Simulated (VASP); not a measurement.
# TiCo (Pm-3m) in VASP: single point with PBE

Aim: the single point of TiCo with PBE.

Everything below comes from runs of VASP 6.6.1. Logs are shortened: lines on timing, memory, paths and dates and some standing lists are left out, and cuts for length are marked.

## (1) The cell of the first run

The structure is cubic, space group Pm-3m (No. 221). The conventional cell has a = 2.971 Å, b = 2.971 Å, c = 2.971 Å, α = 90.00°, β = 90.00°, γ = 90.00°. Within 3.4 Å of Co (site symmetry m-3m) lie 8 Ti at 2.57 Å and 6 Co at 2.97 Å. Within 3.4 Å of Ti (site symmetry m-3m) lie 8 Co at 2.57 Å and 6 Ti at 2.97 Å.

## (2) Single point, PBE

POSCAR

```
TiCo
1.0
    2.9712324136      0.0000000000      0.0000000000
    0.0000000000      2.9712324136      0.0000000000
    0.0000000000      0.0000000000      2.9712324136
Co Ti
1 1
Direct
    0.0000000000      0.0000000000      0.0000000000
    0.5000000000      0.5000000000      0.5000000000
```

INCAR.step1

```
SYSTEM = TiCo
PREC = Accurate
ENCUT = 520
EDIFF = 1E-6
ISMEAR = 0
SIGMA = 0.1
LREAL = .False.
LASPH = .True.
NELM = 120
ALGO = Normal
ISIF = 2
LWAVE = .False.
LCHARG = .True.
LMAXMIX = 4
GGA = PE
NBANDS = 18
GGA_COMPAT = .False.
NEDOS = 2001
LORBIT = 11
```

KPOINTS.step1

```
Automatic mesh
0
Gamma
  14 14 14
  0 0 0
```

INCAR.step2

```
SYSTEM = TiCo
PREC = Accurate
ENCUT = 520
EDIFF = 1E-6
ISMEAR = -5
SIGMA = 0.1
LREAL = .False.
LASPH = .True.
NELM = 120
ALGO = Normal
ISIF = 2
LWAVE = .False.
LCHARG = .False.
LMAXMIX = 4
GGA = PE
LORBIT = 11
NEDOS = 2001
ICHARG = 11
GGA_COMPAT = .False.
```

KPOINTS.step2

```
Automatic mesh
0
Gamma
  21 21 21
  0 0 0
```

Potentials or basis: VASP PAW PBE potentials, release 64 (Co, Ti_sv).

The run is started by

```console
> cat potpaw_PBE.64/Co/POTCAR potpaw_PBE.64/Ti_sv/POTCAR > POTCAR
> cp INCAR.step1 INCAR
> cp KPOINTS.step1 KPOINTS
> mpirun -np 1 vasp_std > vasp.out
> cp INCAR.step2 INCAR
> cp KPOINTS.step2 KPOINTS
> mpirun -np 1 vasp_std > vasp.out
```

OUTCAR:

```text
SYSTEM = TiCo
   PREC = Accurate
   ENCUT = 520
   EDIFF = 1E-6
   ISMEAR = -5
   LREAL = .False.
   LASPH = .True.
   NELM = 120
   ISIF = 2
   GGA = PE
   LORBIT = 11
   ICHARG = 11

 ion  position               nearest neighbor table
   1  0.000  0.000  0.000-   2 2.57   2 2.57   2 2.57   2 2.57   2 2.57   2 2.57   2 2.57   2 2.57

   2  0.500  0.500  0.500-   1 2.57   1 2.57   1 2.57   1 2.57   1 2.57   1 2.57   1 2.57   1 2.57

  LATTYP: Found a simple cubic cell.
 ALAT       =     2.9712324136

  Lattice vectors:

 A1 = (   2.9712324136,   0.0000000000,   0.0000000000)
 A2 = (   0.0000000000,   2.9712324136,   0.0000000000)
 A3 = (   0.0000000000,   0.0000000000,   2.9712324136)

Analysis of symmetry for initial positions (statically):
=====================================================================
 Subroutine PRICEL returns:
 Original cell was already a primitive cell.

 Routine SETGRP: Setting up the symmetry group for a
 simple cubic supercell.

 Subroutine GETGRP returns: Found 48 space group operations
 (whereof 48 operations were pure point group operations)
 out of a pool of 48 trial point group operations.

The static configuration has the point symmetry O_h .

Analysis of symmetry for dynamics (positions and initial velocities):
=====================================================================
 Subroutine PRICEL returns:
 Original cell was already a primitive cell.

 Routine SETGRP: Setting up the symmetry group for a
 simple cubic supercell.

 Subroutine GETGRP returns: Found 48 space group operations
 (whereof 48 operations were pure point group operations)
 out of a pool of 48 trial point group operations.

The dynamic configuration has the point symmetry O_h .

 Subroutine INISYM returns: Found 48 space group operations
 (whereof 48 operations are pure point group operations),
 and found     1 'primitive' translations

----------------------------------------------------------------------------------------

                                     Primitive cell

  volume of cell :      26.2307

  direct lattice vectors                    reciprocal lattice vectors
     2.971232414  0.000000000  0.000000000     0.336560679  0.000000000  0.000000000
     0.000000000  2.971232414  0.000000000     0.000000000  0.336560679  0.000000000
     0.000000000  0.000000000  2.971232414     0.000000000  0.000000000  0.336560679

  length of vectors
     2.971232414  2.971232414  2.971232414     0.336560679  0.336560679  0.336560679

  position of ions in fractional coordinates (direct lattice)
     0.000000000  0.000000000  0.000000000
     0.500000000  0.500000000  0.500000000

  ion indices of the primitive-cell ions
   primitive index   ion index
                 1           1
                 2           2

----------------------------------------------------------------------------------------

 KPOINTS: Automatic mesh

Automatic generation of k-mesh.
 Grid dimensions read from file:
 generate k-points for:   21   21   21

 Generating k-lattice:

  Cartesian coordinates                     Fractional coordinates (reciprocal lattice)
     0.016026699  0.000000000  0.000000000     0.047619048  0.000000000  0.000000000
     0.000000000  0.016026699  0.000000000     0.000000000  0.047619048  0.000000000
     0.000000000  0.000000000  0.016026699     0.000000000  0.000000000  0.047619048

  Length of vectors
     0.016026699  0.016026699  0.016026699

  Shift w.r.t. Gamma in fractional coordinates (k-lattice)
     0.000000000  0.000000000  0.000000000

 TETIRR: Found   4601 inequivalent tetrahedra from    55566

 Subroutine IBZKPT returns following result:
 ===========================================

 Found    286 irreducible k-points:

 Following reciprocal coordinates:
            Coordinates               Weight
  0.000000  0.000000  0.000000      1.000000
  0.047619  0.000000  0.000000      6.000000
  0.095238  0.000000  0.000000      6.000000
  0.142857  0.000000  0.000000      6.000000
  0.190476  0.000000  0.000000      6.000000
  0.238095  0.000000  0.000000      6.000000
[... 16 lines left out ...]
  0.142857  0.095238  0.000000     24.000000
  0.190476  0.095238  0.000000     24.000000
 [... further k-points ...]
   k-points           NKPTS =    286   k-points in BZ     NKDIM =    286   number of bands    NBANDS=     14
   number of dos      NEDOS =   2001   number of ions     NIONS =      2
   total plane-waves  NPLWV =  13824
   dimension x,y,z NGX =    24 NGY =   24 NGZ =   24
   dimension x,y,z NGXF=    48 NGYF=   48 NGZF=   48
   ions per type =               1   1
   NGX,Y,Z   is equivalent  to a cutoff of  13.43, 13.43, 13.43 a.u.
   NGXF,Y,Z  is equivalent  to a cutoff of  26.86, 26.86, 26.86 a.u.
 SYSTEM =  TiCo
   PREC   = accura    normal or accurate (medium, high low for compatibility)
   ISTART =      0    job   : 0-new  1-cont  2-samecut
   ICHARG =     11    charge: 1-file 2-atom 10-const
   ISPIN  =      1    spin polarized calculation?
   LNONCOLLINEAR =      F non collinear calculations
   LSORBIT =      F    spin-orbit coupling
   LASPH  =      T    aspherical Exc in radial PAW
   ENCUT  =  520.0 eV  38.22 Ry    6.18 a.u.   5.52  5.52  5.52*2*pi/ulx,y,z
   NELM   =    120;   NELMIN=  2; NELMDL=  0     # of ELM steps
   EDIFF  = 0.1E-05   stopping-criterion for ELM
   LREAL  =      F    real-space projection
   EDIFFG = 0.1E-04   stopping-criterion for IOM
   NSW    =      0    number of steps for IOM
   IBRION =     -1    ionic relax: 0-MD 1-quasi-New 2-CG
   NFREE  =      0    steps in history (QN), initial steepest desc. (CG)
   ISIF   =      2    stress and relaxation
   ISYM   =      2    0-nonsym 1-usesym 2-fastsym
   POTIM  = 0.5000    time-step for ionic-motion
   TEBEG  =    0.0;   TEEND  =   0.0 temperature during run
   PSTRESS=    0.0 pullay stress
   NELECT =      21.0000    total number of electrons
   NUPDOWN=      -1.0000    fix difference up-down
   EMIN   =  10.00;   EMAX   =-10.00  energy-range for DOS
   EFERMI =   0.00;   METHOD = LEGACY
   ISMEAR =    -5;   SIGMA  =   0.10  broadening in eV -4-tet -1-fermi 0-gaus
   EFERMI_NEDOS =   21; number of points for ismear=-14 and -15
   IALGO  =     38    algorithm
   IMIX   =      4    mixing-type and parameters
     AMIX     =   0.40;   BMIX     =  1.00
     AMIX_MAG =   1.60;   BMIX_MAG =  1.00
  volume/ion in A,a.u.               =      13.12        88.51
  Fermi-wavevector in a.u.,A,eV,Ry     =   1.520120  2.872611 31.439878  2.310766
  Thomas-Fermi vector in A             =   2.629014
   LORBIT       =     11    0 simple, 1 ext, 2 COOP (PROOUT), +10 PAW based schemes
   GGA     = PE    functional components
   LHFCALC =     F    Hartree Fock is set to
   AEXX    =    0.0000 exact exchange contribution
   IVDW    =     0    specifies the selected vdW correction
   LEPSILON=     F    determine dielectric tensor
   LRPA    =     F    only Hartree local field effects (RPA)
 non-spin polarized calculation
 Fermi weights with tetrahedron method with Bloechl corrections
  energy-cutoff  :      520.00
  volume of cell :       26.23
 maximum number of plane-waves:       739
 NGX is ok and might be reduce to    24

 number of electron      20.9999986 magnetization

 Free energy of the ion-electron system (eV)
  ---------------------------------------------------
  ext. energy  EPLUGINS =         0.00000000
  ---------------------------------------------------
  free energy    TOTEN  =       -15.63735068 eV

  energy without entropy =      -15.63735068  energy(sigma->0) =      -15.63735068

 E-fermi :  10.1092     XC(G=0): -12.6521

 val. band max:       10.1116230653   @ k =   0.4286   0.1429   0.0952
 cond. band min:      10.0599360951   @ k =   0.4762   0.4762   0.1429
 fundamental gap:     -0.0516869702
 Fermi energy:        10.1092034415

 k-point     1 :       0.0000    0.0000    0.0000
  band No.  band energies     occupation
      1     -47.0819      2.00000
      2     -23.1686      2.00000
      3     -23.1686      2.00000
      4     -23.1686      2.00000
      5       2.3796      2.00000
      6       6.2878      2.00000
      7       6.2878      2.00000
      8       8.6290      2.00000
      9       8.6290      2.00000
     10       8.6290      2.00000
     11      10.8874      0.00000
     12      10.8874      0.00000
     13      12.8527      0.00000
     14      12.8527      0.00000

 k-point     2 :       0.0476    0.0000    0.0000
  band No.  band energies     occupation
      1     -47.0812      2.00000
      2     -23.1757      2.00000
      3     -23.1681      2.00000
      4     -23.1681      2.00000
      5       2.4254      2.00000
      6       6.3084      2.00000
      7       6.3092      2.00000
      8       8.6257      2.00000
      9       8.6257      2.00000
     10       8.6373      2.00000
     11      10.8637      0.00000
     12      10.8968      0.00000
     13      12.7876      0.00000
     14      12.7891      0.00000
[... 343 lines left out ...]
      1     -47.0727      2.00000
      2     -23.2266      2.00000
      3     -23.1914      2.00000
      4     -23.1621      2.00000
      5       2.9591      2.00000
      6       6.5327      2.00000
      7       6.5590      2.00000
      8       8.5084      2.00000
      9       8.5750      2.00000
     10       8.7859      2.00000
     11      10.7031      0.00000
     12      10.9228      0.00000
     13      12.0993      0.00000
     14      12.1416      0.00000

 k-point    24 :       0.1905    0.0952    0.0000
  band No.  band energies     occupation
      1     -47.0684      2.00000
      2     -23.2673      2.00000
      3     -23.1882      2.00000
      4     -23.1591      2.00000
      5       3.2574      2.00000
      6       6.6449      2.00000
      7       6.6906      2.00000
      8       8.4762      2.00000
      9       8.5489      2.00000
     10       8.8283      2.00000
     11      10.5762      0.00000
     12      10.9567      0.00000
     13      11.8083      0.00000
     14      11.8952      0.00000

 [... further k-points ...]

------------------------ aborting loop because EDIFF is reached ----------------------------------------

  FORCE on cell =-STRESS in cart. coord.  units (eV):
  Direction    XX          YY          ZZ          XY          YZ          ZX
  --------------------------------------------------------------------------------------
  -------------------------------------------------------------------------------------
  Total        0.2702330      0.2702330      0.2702330     -0.0000000      0.0000000     -0.0000000
  in kB       16.5058952     16.5058952     16.5058952     -0.0000000      0.0000000     -0.0000000
  external PRESSURE =      16.5058952 kB  Pullay stress =       0.0000000 kB

 VOLUME and BASIS-vectors are now :
 -----------------------------------------------------------------------------
  energy-cutoff  :      520.00
  volume of cell :       26.23
      direct lattice vectors                 reciprocal lattice vectors
     2.971232414  0.000000000  0.000000000     0.336560679  0.000000000  0.000000000
     0.000000000  2.971232414  0.000000000     0.000000000  0.336560679  0.000000000
     0.000000000  0.000000000  2.971232414     0.000000000  0.000000000  0.336560679

 POSITION                                       TOTAL-FORCE (eV/Angst)
 -----------------------------------------------------------------------------------
      0.00000      0.00000      0.00000         0.000000      0.000000      0.000000
      1.48562      1.48562      1.48562         0.000000      0.000000      0.000000
 -----------------------------------------------------------------------------------
    total drift:                                0.000000      0.000000     -0.000000

  FREE ENERGIE OF THE ION-ELECTRON SYSTEM (eV)
  ---------------------------------------------------
  free  energy   TOTEN  =       -15.6373506819 eV

  energy  without entropy=      -15.6373506819  energy(sigma->0) =      -15.63735068

 total charge

# of ion       s       p       d       tot
------------------------------------------
    1        0.527   0.450   7.365   8.341
    2        2.250   6.182   1.861  10.293
--------------------------------------------------
tot          2.777   6.632   9.225  18.634
```

It took 84 s on 1 thread of Intel Xeon 8481C, shared host; peak memory 0.24 GiB.

What came out:

* Valence electrons inside the program's atomic spheres: Co 8.34; Ti 10.29

Caveat: the run has no spin polarisation. Spin polarisation is off, so any magnetic state and its effect on volume and gap are missing.
